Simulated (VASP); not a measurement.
# P (Im-3m) in VASP: a series of runs, part 2 of 3

VASP 6.6.1. Earlier steps stand in the parts before.

### 3 Relaxation of cell and atoms, PBEsol+D3(BJ), target pressure 200 GPa, at which the enthalpy is minimised

This run uses another cell than the first one, of 7.56 Å³/atom.

INCAR reads:

```
ALGO = Normal
EDIFF = 1E-7
EDIFFG = -0.002
ENCUT = 500
GGA = PS
GGA_COMPAT = F
IBRION = 2
ISIF = 3
ISMEAR = 0
IVDW = 12
LASPH = T
LCHARG = F
LREAL = F
LWAVE = F
NELM = 120
NELMIN = 4
NSW = 100
PREC = Accurate
PSTRESS = 2000.0
SIGMA = 0.1
```

KPOINTS reads:

```
k-points
0
Gamma
  24 24 24
```

POSCAR reads:

```
P
1.0
   -1.2363611612      1.2363611612      1.2363611612
    1.2363611612     -1.2363611612      1.2363611612
    1.2363611612      1.2363611612     -1.2363611612
P
1
Direct
    0.0000000000      0.0000000000      0.0000000000
```

Potentials or basis: VASP PAW PBE potentials, release 64 (P).

On the command line:

```console
$ cat potpaw_PBE.64/P/POTCAR > POTCAR
$ mpirun -np 1 vasp_std > vasp.out
```

Run time: 13 s. Hardware: 1 thread of Intel Xeon (Emerald Rapids), shared host; peak memory 0.13 GiB.

The run converged. Its results:

```
Free energy                                                : -3.4987 eV
Relaxed volume                                             : 7.56 Å³/atom
Relaxed cell                                               : a = 2.141 Å, b = 2.141 Å, c = 2.141 Å, α = 109.47°, β = 109.47°, γ = 109.47°
Space group after relaxing (to 0.1 Å)                      : Im-3m (No. 229)
Energy change on relaxing (the run minimises the enthalpy) : +3.5 meV/atom
Ionic steps                                                : 3
Pressure after relaxing                                    : 200.0 GPa
Band gap on the k mesh                                     : zero (an odd number of electrons rules out a gap without spin polarisation)
Dispersion energy per atom                                 : -0.759 eV
```

The path:
```
step  energy change (eV)  largest force (eV/Å)  pressure (GPa)  volume (Å³)
   1              0.0000                0.0000          199.71         7.56
   2              0.0186                0.0000          201.27         7.54
   3              0.0035                0.0000          200.01         7.56
```

Final structure:
```cif
data_structure
_symmetry_space_group_name_H-M 'P 1'
_symmetry_Int_Tables_number 1
_cell_length_a 2.1412
_cell_length_b 2.1412
_cell_length_c 2.1412
_cell_angle_alpha 109.471
_cell_angle_beta 109.471
_cell_angle_gamma 109.471
_cell_volume 7.56
loop_
_atom_site_label
_atom_site_type_symbol
_atom_site_fract_x
_atom_site_fract_y
_atom_site_fract_z
_atom_site_occupancy
P1 P 0.00000 0.00000 0.00000 1
```

Levels at points of the mesh, in eV from the Fermi level:
```tsv
k point	band 1	band 2	band 3	band 4	band 5	band 6
(0.00, 0.00, 0.00)	-25.00	14.01	14.01	14.01	16.09	16.09
(0.50, 0.00, 0.00)	-14.18	-13.01	5.73	6.24	9.35	12.11
(0.50, 0.50, 0.50)	-4.30	-4.30	-4.30	-1.93	-1.93	3.12
```

Caveat: the cell is relaxed towards a set pressure, so the run minimises the enthalpy, not the energy; the PAW data sets were made with another functional, which shifts forces and pressure a little; an odd number of electrons without spin polarisation forces a metal; a magnetic or distorted state may lie lower.

### 4 Single point, PBEsol+D3(BJ)

This run uses another cell than the first one, of 13.04 Å³/atom.

INCAR reads:

```
PREC = Accurate ; ENCUT = 500
EDIFF = 1E-6 ; ISMEAR = 0
SIGMA = 0.1 ; LREAL = F
LASPH = T ; NELM = 120
ALGO = Normal ; ISIF = 2
LWAVE = F ; LCHARG = F
GGA = PS ; IVDW = 12
NBANDS = 8 ; GGA_COMPAT = F
```

KPOINTS reads:

```
Automatic mesh
0
Gamma
  24 24 24
```

POSCAR reads:

```
P
1.0
   -1.4826462877      1.4826462877      1.4826462877
    1.4826462877     -1.4826462877      1.4826462877
    1.4826462877      1.4826462877     -1.4826462877
P
1
Direct
    0.0000000000      0.0000000000      0.0000000000
```

Potentials or basis: VASP PAW PBE potentials, release 64 (P).

On the command line:

```console
$ cat potpaw_PBE.64/P/POTCAR > POTCAR
$ mpirun -np 1 vasp_std > vasp.out
```

OUTCAR:

```text
PREC = Accurate
   ENCUT = 500
   EDIFF = 1E-6
   ISMEAR = 0
   LREAL = F
   LASPH = T
   NELM = 120
   ISIF = 2
   GGA = PS
   IVDW = 12
 IVDW          = 12

 ion  position               nearest neighbor table
   1  0.000  0.000  0.000-

  LATTYP: Found a body centered cubic cell.
 ALAT       =     2.9652925754

  Lattice vectors:

 A1 = (  -1.4826462877,   1.4826462877,   1.4826462877)
 A2 = (   1.4826462877,  -1.4826462877,   1.4826462877)
 A3 = (   1.4826462877,   1.4826462877,  -1.4826462877)

Analysis of symmetry for initial positions (statically):
=====================================================================
 Subroutine PRICEL returns:
 Original cell was already a primitive cell.

 Routine SETGRP: Setting up the symmetry group for a
 body centered cubic supercell.

 Subroutine GETGRP returns: Found 48 space group operations
 (whereof 48 operations were pure point group operations)
 out of a pool of 48 trial point group operations.

The static configuration has the point symmetry O_h .

Analysis of symmetry for dynamics (positions and initial velocities):
=====================================================================
 Subroutine PRICEL returns:
 Original cell was already a primitive cell.

 Routine SETGRP: Setting up the symmetry group for a
 body centered cubic supercell.

 Subroutine GETGRP returns: Found 48 space group operations
 (whereof 48 operations were pure point group operations)
 out of a pool of 48 trial point group operations.

The dynamic configuration has the point symmetry O_h .

 Subroutine INISYM returns: Found 48 space group operations
 (whereof 48 operations are pure point group operations),
 and found     1 'primitive' translations

----------------------------------------------------------------------------------------

                                     Primitive cell

[... 109 lines left out ...]
  volume/ion in A,a.u.               =      13.04        87.98
  Fermi-wavevector in a.u.,A,eV,Ry     =   1.189435  2.247706 19.248910  1.414755
  Thomas-Fermi vector in A             =   2.325542
   LORBIT       =      0    0 simple, 1 ext, 2 COOP (PROOUT), +10 PAW based schemes
   GGA     = PS    functional components
   LHFCALC =     F    Hartree Fock is set to
   AEXX    =    0.0000 exact exchange contribution
   IVDW    =    12    specifies the selected vdW correction
   LEPSILON=     F    determine dielectric tensor
   LRPA    =     F    only Hartree local field effects (RPA)
 non-spin polarized calculation
 Gauss-broadening in eV      SIGMA  =   0.10
  energy-cutoff  :      500.00
  volume of cell :       13.04
 maximum number of plane-waves:       370
   NGX =  9   NGY =  9   NGZ =  9

 number of electron       4.9999999 magnetization

 Free energy of the ion-electron system (eV)
  ---------------------------------------------------
  ext. energy  EPLUGINS =         0.00000000
  ---------------------------------------------------
  free energy    TOTEN  =        -5.20960009 eV

  energy without entropy =       -5.20690408  energy(sigma->0) =       -5.20825209

 E-fermi :  11.2804     XC(G=0): -12.0197

 val. band max:       11.2761456823   @ k =   0.2083   0.1667   0.1250
 cond. band min:      11.2808548083   @ k =   0.1667   0.1667   0.0833
 fundamental gap:      0.0047091260
 Fermi energy:        11.2804188992

 k-point     1 :       0.0000    0.0000    0.0000
  band No.  band energies     occupation
      1      -6.1443      2.00000
      2      19.3489      0.00000
      3      19.3489      0.00000
      4      19.3489      0.00000
      5      23.5472      0.00000
      6      23.5472      0.00000
      7      23.5472      0.00000
      8      27.6796      0.00000
[... 243 lines left out ...]
 k-point    24 :       0.4583    0.0417    0.0000
  band No.  band energies     occupation
      1       0.8484      2.00000
      2       2.9252      2.00000
      3      13.7502      0.00000
      4      16.4289      0.00000
      5      19.1516      0.00000
      6      20.2777      0.00000
      7      30.9650      0.00000
      8      31.5507      0.00000

 [... further k-points ...]

------------------------ aborting loop because EDIFF is reached ----------------------------------------

 Edisp (eV)   -0.43755

 E8    (eV) :    -0.2604

  FORCE on cell =-STRESS in cart. coord.  units (eV):
  Direction    XX          YY          ZZ          XY          YZ          ZX
  --------------------------------------------------------------------------------------
  -------------------------------------------------------------------------------------
  Total       0.01332     0.01332     0.01332     0.00000     0.00000     0.00000
  in kB       1.63723     1.63723     1.63723     0.00000     0.00000     0.00000
  external pressure =        1.64 kB  Pullay stress =        0.00 kB

 VOLUME and BASIS-vectors are now :
 -----------------------------------------------------------------------------
  energy-cutoff  :      500.00
  volume of cell :       13.04
      direct lattice vectors                 reciprocal lattice vectors
    -1.482646288  1.482646288  1.482646288     0.000000000  0.337234851  0.337234851
     1.482646288 -1.482646288  1.482646288     0.337234851  0.000000000  0.337234851
     1.482646288  1.482646288 -1.482646288     0.337234851  0.337234851  0.000000000

 POSITION                                       TOTAL-FORCE (eV/Angst)
 -----------------------------------------------------------------------------------
      0.00000      0.00000      0.00000         0.000000      0.000000     -0.000000
 -----------------------------------------------------------------------------------
    total drift:                                0.000000      0.000000     -0.000000

  FREE ENERGIE OF THE ION-ELECTRON SYSTEM (eV)
  ---------------------------------------------------
  free  energy   TOTEN  =        -5.6471478762 eV

  energy  without entropy=       -5.6444518658  energy(sigma->0) =       -5.64579987
```

OSZICAR:

```text
N       E                     dE             d eps       ncg     rms          rms(c)
DAV:   1    -0.366422495340E+00   -0.36642E+00   -0.21658E+03  7016   0.443E+02
DAV:   2    -0.518476901831E+01   -0.48183E+01   -0.45716E+01  9872   0.460E+01
DAV:   3    -0.521953992992E+01   -0.34771E-01   -0.34706E-01  7256   0.430E+00
DAV:   4    -0.521957689863E+01   -0.36969E-04   -0.36967E-04 10968   0.149E-01
DAV:   5    -0.521957690360E+01   -0.49695E-08   -0.62005E-08  7416   0.115E-03    0.471E+00
DAV:   6    -0.521264246782E+01    0.69344E-02   -0.42062E-03  7128   0.332E-01    0.272E+00
DAV:   7    -0.520961453263E+01    0.30279E-02   -0.71217E-03  7296   0.435E-01    0.994E-02
DAV:   8    -0.520959991209E+01    0.14621E-04   -0.54670E-05  8760   0.481E-02    0.173E-02
DAV:   9    -0.520960009266E+01   -0.18057E-06   -0.57436E-07  8728   0.606E-03
   1 F= -.56471479E+01 E0= -.56457999E+01  d E =-.269601E-02
```

stdout:

```text
POSCAR found type information on POSCAR P
 POSCAR found :  1 types and       1 ions
 scaLAPACK will be used
 -----------------------------------------------------------------------------
|                                                                             |
|                                                                             |
|     You enforced a specific xc type in the INCAR file but a different       |
|     I HOPE YOU KNOW WHAT YOU ARE DOING!                                     |
|                                                                             |
 -----------------------------------------------------------------------------

 LDA part: xc-table for (Slater+PW92), standard interpolation
 POSCAR, INCAR and KPOINTS ok, starting setup
 FFT: planning ... GRIDC
 FFT: planning ... GRID_SOFT
 FFT: planning ... GRID
 WAVECAR not read
 entering main loop
```

Wall time 19 s (1 thread of Intel Xeon 8481C, shared host); peak memory 0.16 GiB.

What came out:

* Free energy: -5.6471 eV
* Pressure: 0.2 GPa
* Band gap on the k mesh: zero (an odd number of electrons rules out a gap without spin polarisation)
* Dispersion energy per atom: -0.438 eV

Caveat: the PAW data sets were made with another functional, which shifts forces and pressure a little; an odd number of electrons without spin polarisation forces a metal; a magnetic or distorted state may lie lower.

[end of part 2 of 3]

The gap in the log of VASP goes by the Fermi energy; the results here count the filled bands.